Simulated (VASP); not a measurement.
WS2: single point with PBE

Crystal: WS2.

```xyz
6
Lattice="2.9965 0.0000 0.0000 -1.4983 2.8021 0.0000 0.0000 0.0000 15.0944" Properties=species:S:1:pos:R:3 pbc="T T T"
W    -0.0002    1.8772    3.7736
W     1.4984    0.9249   11.3208
S    -0.0001    1.8739    9.7245
S     1.4984    0.9282    2.1773
S    -0.0001    1.8739   12.9170
S     1.4984    0.9282    5.3698
```

This cell differs from its parent crystal: uniaxial strain along a: -6.0 %.

```yaml
Program: VASP 6.6.1
Task: single point
Functional: PBE
Potentials_or_basis: VASP PAW PBE potentials, release 64 (W_sv, S)
Cutoff: 520 eV
k_mesh: 12 × 12 × 2
Occupations: gaussian, width 0.02 eV
Spin: no spin polarisation
```

```yaml
Pressure: 4.5 GPa
Largest_force: 0.160 eV/Å
Band_gap_on_the_k_mesh: 1.66 eV (least direct gap 2.10 eV)
```

Forces in eV/Å, atoms in the order of the input:
```
W    0.007  0.159  0.000
W   -0.007 -0.159  0.000
S    0.004  0.080 -0.012
S   -0.004 -0.080 -0.012
S    0.004  0.080  0.012
S   -0.004 -0.080  0.012
```

Stress tensor (GPa, compression positive):
```
14.19  0.01  0.00
 0.01 -0.66  0.00
 0.00  0.00  0.02
```

Levels at points of the mesh, in eV from the valence-band top:
```
           k point  band 22  band 23  band 24  band 25  band 26  band 27  band 28  band 29  band 30  band 31
(0.00, 0.00, 0.00)    -1.70    -1.14    -1.14    -0.62    -0.21     2.65     2.67     2.71     2.71     3.33
(0.50, 0.00, 0.00)    -2.28    -1.40    -1.39    -0.92    -0.91     2.86     2.87     3.52     3.63     3.78
(0.50, 0.50, 0.00)    -2.28    -1.40    -1.39    -0.92    -0.91     2.86     2.87     3.51     3.63     3.77
(0.00, 0.50, 0.00)    -2.60    -1.34    -1.33    -0.55    -0.55     3.10     3.10     3.35     3.39     4.10
(0.00, 0.00, 0.50)    -1.72    -1.14    -1.14    -0.39    -0.39     2.66     2.66     2.71     2.71     3.33
(0.50, 0.00, 0.50)    -2.28    -1.40    -1.40    -0.91    -0.91     2.87     2.87     3.57     3.57     3.88
(0.50, 0.50, 0.50)    -2.28    -1.40    -1.40    -0.91    -0.91     2.87     2.87     3.57     3.57     3.87
(0.00, 0.50, 0.50)    -2.60    -1.33    -1.33    -0.55    -0.55     3.10     3.10     3.37     3.37     4.21
```

Wall time 8 min on 1 thread of Intel(R) Xeon(R) Platinum 8259CL CPU @ 2.50GHz (Skylake/Cascade Lake), on a shared host, peak memory 0.61 GiB.

Caveat: the cell differs from its parent crystal (uniaxial strain along a: -6.0 %); the stress differs along the axes, from -1 to 14 GPa; spin-orbit coupling is left out, which moves the levels of the heavy elements. A k mesh can miss the band edges.
